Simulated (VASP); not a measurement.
Wanted: the native input for a VASP 6.6.1 run.

| Property | Result |
| --- | --- |
| Task | single point |
| Functional | PBEsol |
| Potentials or basis | VASP PAW PBE potentials, release 64 (Si) |
| Cutoff | 400 eV |
| k mesh | 2 × 2 × 2 |
| Occupations | gaussian, width 0.05 eV |
| Spin | no spin polarisation |
| Dipole correction | no |
| Further INCAR settings | ALGO = Normal; EDIFF = 1e-06; NBANDS = 48 |

The structure of Si (a cell with a defect) lies in POSCAR:

```
Si
1.0
    0.0000000000      5.4300000000      5.4300000000
    5.4300000000      0.0000000000      5.4300000000
    5.4300000000      5.4300000000      0.0000000000
Si
17
Direct
   -0.0110722836      0.0026805709      0.0033065378
    0.0987987109      0.1334769797      0.1338686924
   -0.0110859116      0.0026923573      0.5051002762
    0.1291266114      0.1068253223      0.6320310313
   -0.0104041436      0.5046348987      0.0028925414
    0.1300193370      0.6314261510      0.1069346225
    0.0790642726      0.4734493554      0.4737486188
    0.1299965930      0.6314378453      0.6316356354
    0.4712383978      0.0088221915      0.0099895948
    0.6165079190      0.1236047882      0.1245720074
    0.5035238490     -0.0410345304      0.5187706262
    0.6164954880      0.1236113260      0.6353551565
    0.5044677716      0.5176631676     -0.0404738490
    0.6171465009      0.6341686004      0.1243560773
    0.5044419890      0.5176806630      0.5183767956
    0.6972162983      0.6007586556      0.6010203499
    0.4902008287      0.3360266114      0.3369043278
```

One way to write it, as run:

INCAR

```
PREC = Accurate
ENCUT = 400
EDIFF = 1E-6
ISMEAR = 0
SIGMA = 0.05
LREAL = F
LASPH = T
NELM = 120
ALGO = Normal
ISIF = 2
LWAVE = F
LCHARG = T
GGA = PS
LELF = T
LVHAR = T
NBANDS = 48
GGA_COMPAT = F
```

KPOINTS

```
Automatic mesh
0
Gamma
  2 2 2
```

Potentials or basis: VASP PAW PBE potentials, release 64 (Si).

Launch:

```sh
$ cat potpaw_PBE.64/Si/POTCAR > POTCAR
$ mpirun -np 1 vasp_std > vasp.out
```

Results of the run:

```yaml
Pressure: 2.4 GPa
Largest_force: 0.020 eV/Å
Band_gap_on_the_k_mesh: zero (bands 34 and 35 overlap by 0.09 eV)
```

Caveat: the k points lie up to 0.50 Å⁻¹ apart; the PAW data sets were made with another functional, which shifts forces and pressure a little.

Run time: 99 s on 1 thread of Intel Xeon 8481C, with other jobs on the host, peak memory 0.34 GiB.
